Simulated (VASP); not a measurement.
# InGaP2 (P-4m2) in VASP: a series of runs, part 2 of 2

VASP 6.6.1. The steps go on from the part before.

## Step 6: Relaxation of cell and atoms, PBE

This run uses another cell than the first one, of 23.55 Å³/atom, 1.120 times its volume.

INCAR

```
SYSTEM = InGaP2
PREC = Accurate ; ENCUT = 600
EDIFF = 1E-6 ; ISMEAR = 0
SIGMA = 0.02 ; LREAL = .False.
LASPH = .True. ; NELM = 60
ALGO = Normal ; ISIF = 3
LWAVE = .False. ; LCHARG = .False.
GGA = PE ; IBRION = 2
NSW = 100 ; EDIFFG = -0.01
```

KPOINTS

```
regular mesh
0
Gamma
  8 8 6
  0 0 0
```

POSCAR

```
InGaP2
1.0
    4.0616334951      0.0000000000      0.0000000000
    0.0000000000      4.0616334951      0.0000000000
    0.0000000000      0.0000000000      5.7090469704
In Ga P
1 1 2
Direct
    0.5000000000      0.5000000000      0.5000000000
    0.0000000000      0.0000000000      0.0000000000
    0.5000000000      0.0000000000      0.7716230673
    0.0000000000      0.5000000000      0.2283769327
```

Potentials or basis: VASP PAW PBE potentials, release 64 (In_d, Ga_d, P).

On the command line:

```console
$ cat potpaw_PBE.64/In_d/POTCAR potpaw_PBE.64/Ga_d/POTCAR potpaw_PBE.64/P/POTCAR > POTCAR
$ mpirun -np 1 vasp_std > vasp.out
```

OUTCAR:

```text
SYSTEM = InGaP2
   PREC = Accurate
   ENCUT = 600
   EDIFF = 1E-6
   ISMEAR = 0
   LREAL = .False.
   LASPH = .True.
   NELM = 60
   ISIF = 3
   GGA = PE
   IBRION = 2
   NSW = 100
   EDIFFG = -0.01

 ion  position               nearest neighbor table
   1  0.500  0.500  0.500-   3 2.56   4 2.56   3 2.56   4 2.56
   2  0.000  0.000  0.000-   3 2.41   4 2.41   4 2.41   3 2.41
   3  0.500  0.000  0.772-   2 2.41   2 2.41   1 2.56   1 2.56
   4  0.000  0.500  0.228-   2 2.41   2 2.41   1 2.56   1 2.56

  LATTYP: Found a simple tetragonal cell.
 ALAT       =     4.0616334951
 C/A-ratio  =     1.4056036758

  Lattice vectors:

 A1 = (   4.0616334951,   0.0000000000,   0.0000000000)
 A2 = (   0.0000000000,   4.0616334951,   0.0000000000)
 A3 = (   0.0000000000,   0.0000000000,   5.7090469704)

Analysis of symmetry for initial positions (statically):
=====================================================================
 Subroutine PRICEL returns:
 Original cell was already a primitive cell.

 Routine SETGRP: Setting up the symmetry group for a
 simple tetragonal supercell.

 Subroutine GETGRP returns: Found  8 space group operations
 (whereof  8 operations were pure point group operations)
 out of a pool of 16 trial point group operations.

The static configuration has the point symmetry D_2d.

Analysis of symmetry for dynamics (positions and initial velocities):
=====================================================================
 Subroutine PRICEL returns:
 Original cell was already a primitive cell.

 Routine SETGRP: Setting up the symmetry group for a
 simple tetragonal supercell.

 Subroutine GETGRP returns: Found  8 space group operations
[... 123 lines left out ...]
   EFERMI_NEDOS =   21; number of points for ismear=-14 and -15
   IALGO  =     38    algorithm
   IMIX   =      4    mixing-type and parameters
     AMIX     =   0.40;   BMIX     =  1.00
     AMIX_MAG =   1.60;   BMIX_MAG =  1.00
  volume/ion in A,a.u.               =      23.55       158.89
  Fermi-wavevector in a.u.,A,eV,Ry     =   1.188103  2.245188 19.205820  1.411588
  Thomas-Fermi vector in A             =   2.324240
   LORBIT       =      0    0 simple, 1 ext, 2 COOP (PROOUT), +10 PAW based schemes
   GGA     = PE    functional components
   LHFCALC =     F    Hartree Fock is set to
   AEXX    =    0.0000 exact exchange contribution
   IVDW    =     0    specifies the selected vdW correction
   LEPSILON=     F    determine dielectric tensor
   LRPA    =     F    only Hartree local field effects (RPA)
 conjugate gradient relaxation of ions
 non-spin polarized calculation
 Gauss-broadening in eV      SIGMA  =   0.02
  energy-cutoff  :      600.00
  volume of cell :       94.18
 maximum number of plane-waves:      3178
   NGX = 17   NGY = 17   NGZ = 23

--------------------------------------- Ionic step        1  -------------------------------------------

 number of electron      36.0000009 magnetization

 Free energy of the ion-electron system (eV)
  ---------------------------------------------------
  ext. energy  EPLUGINS =         0.00000000
  ---------------------------------------------------
  free energy    TOTEN  =       -17.43183162 eV

  energy without entropy =      -17.43183162  energy(sigma->0) =      -17.43183162

------------------------ aborting loop because EDIFF is reached ----------------------------------------

  FORCE on cell =-STRESS in cart. coord.  units (eV):
  Direction    XX          YY          ZZ          XY          YZ          ZX
  --------------------------------------------------------------------------------------
  -------------------------------------------------------------------------------------
  Total       -0.1504978     -0.1504978      0.3007886      0.0000000      0.0000000      0.0000000
  in kB       -2.5602104     -2.5602104      5.1168994      0.0000000      0.0000000      0.0000000
  external PRESSURE =      -0.0011738 kB  Pullay stress =       0.0000000 kB
[... 139 lines left out ...]
--------------------------------------- Ionic step        5  -------------------------------------------

 number of electron      36.0000011 magnetization

 Free energy of the ion-electron system (eV)
  ---------------------------------------------------
  ext. energy  EPLUGINS =         0.00000000
  ---------------------------------------------------
  free energy    TOTEN  =       -17.43431901 eV

  energy without entropy =      -17.43431901  energy(sigma->0) =      -17.43431901

 E-fermi :   4.7371     XC(G=0):  -9.3743

 val. band max:        4.6219643531   @ k =   0.0000   0.0000   0.0000
 cond. band min:       5.3729982037   @ k =   0.0000   0.0000   0.0000
 fundamental gap:      0.7510338506
 Fermi energy:         4.7371147395

 k-point     1 :       0.0000    0.0000    0.0000
  band No.  band energies     occupation
      1     -10.0207      2.00000
      2      -9.9535      2.00000
      3      -9.9535      2.00000
      4      -9.9168      2.00000
      5      -9.8751      2.00000
      6      -9.6219      2.00000
[... 589 lines left out ...]
     21       8.5789      0.00000
     22       9.1937      0.00000

 [... further k-points ...]
[... 5 lines left out ...]
  --------------------------------------------------------------------------------------
  -------------------------------------------------------------------------------------
  Total       -0.0194147     -0.0194147     -0.0216772      0.0000000      0.0000000      0.0000000
  in kB       -0.3300270     -0.3300270     -0.3684858      0.0000000      0.0000000      0.0000000
  external PRESSURE =      -0.3428466 kB  Pullay stress =       0.0000000 kB
[... 19 lines left out ...]
  FREE ENERGIE OF THE ION-ELECTRON SYSTEM (eV)
  ---------------------------------------------------
  free  energy   TOTEN  =       -17.4343190089 eV

  energy  without entropy=      -17.4343190089  energy(sigma->0) =      -17.43431901

 reached required accuracy - stopping structural energy minimisation
```

Wall time 2.7 min (1 thread of Intel Xeon 6975P-C (Granite Rapids), shared host); peak memory 0.33 GiB.

Results:

| Property | Result |
| --- | --- |
| Free energy | -17.4343 eV |
| Relaxed volume | 23.56 Å³/atom |
| Relaxed cell | a = 4.043 Å, b = 4.043 Å, c = 5.767 Å, α = 90.00°, β = 90.00°, γ = 90.00° |
| Space group after relaxing (to 0.05 Å) | P-4m2 (No. 115) |
| Energy gained by relaxing | 0.6 meV/atom |
| Ionic steps | 5 |
| Pressure after relaxing | 0.0 GPa |
| Largest force after relaxing | 0.006 eV/Å |
| Band gap on the k mesh | 0.75 eV, direct |

Forces on the atoms (eV/Å):
```
In   0.000  0.000  0.000
Ga   0.000  0.000  0.000
P    0.000  0.000  0.006
P    0.000  0.000 -0.006
```

Step by step:
| step | energy change (eV) | largest force (eV/Å) | pressure (GPa) | volume (Å³) |
| --- | --- | --- | --- | --- |
| 1 | 0.0000 | 0.0559 | 0.00 | 94.18 |
| 2 | -0.0015 | 0.0255 | 0.05 | 94.18 |
| 3 | -0.0024 | 0.0199 | -0.01 | 94.18 |
| 4 | -0.0024 | 0.0230 | 0.03 | 94.17 |
| 5 | -0.0025 | 0.0065 | -0.03 | 94.25 |

Final structure:
```cif
data_structure
_symmetry_space_group_name_H-M 'P 1'
_symmetry_Int_Tables_number 1
_cell_length_a 4.0428
_cell_length_b 4.0428
_cell_length_c 5.7668
_cell_angle_alpha 90.000
_cell_angle_beta 90.000
_cell_angle_gamma 90.000
_cell_volume 94.25
loop_
_atom_site_label
_atom_site_type_symbol
_atom_site_fract_x
_atom_site_fract_y
_atom_site_fract_z
_atom_site_occupancy
In1 In 0.50000 0.50000 0.50000 1
Ga1 Ga 0.00000 0.00000 0.00000 1
P1 P 0.50000 0.00000 0.77063 1
P2 P 0.00000 0.50000 0.22937 1
```

Caveat: spin-orbit coupling is left out, which moves the levels of the heavy elements. PBE gaps usually lie below the measured ones, often by a third to a half.

## Step 7: Overview

```csv
task,cell,k mesh,cutoff (eV),smearing,gap on the mesh (eV),pressure (GPa),relaxed volume (Å³/atom),largest force (eV/Å)
single point,"a = 3.904, b = 3.904, c = 5.521 Å, 4 atoms",4 × 4 × 4,520,gaussian 0.1 eV,1.29,11.2,-,1.99
single point,"a = 4.062, b = 4.062, c = 5.709 Å, 4 atoms",4 × 4 × 4,520,gaussian 0.1 eV,0.76,0.1,-,0.04
relaxation of cell and atoms,"relaxed from a = 3.904, b = 3.904, c = 5.521 Å, 4 atoms",4 × 4 × 4,600,gaussian 0.1 eV,0.74,-0.1,23.61,0.02
single point,"a = 4.042, b = 4.042, c = 5.766 Å, 4 atoms",8 × 8 × 6,520,gaussian 0.02 eV,0.75,0.0,-,0.01
relaxation of cell and atoms,"relaxed from a = 4.062, b = 4.062, c = 5.709 Å, 4 atoms",8 × 8 × 6,600,gaussian 0.02 eV,0.75,0.0,23.56,0.01
```

Alike in all rows: level PBE; potentials or basis VASP PAW PBE potentials, release 64 (In_d, Ga_d, P); no spin polarisation.

Caveats: spin-orbit coupling is left out, which moves the levels of the heavy elements; forces of over 1 eV/Å act on the atoms, so gaps and moduli don't describe the material at rest (some runs).

Total energies depend on the potentials used, so only differences within one code and one set of settings carry meaning.
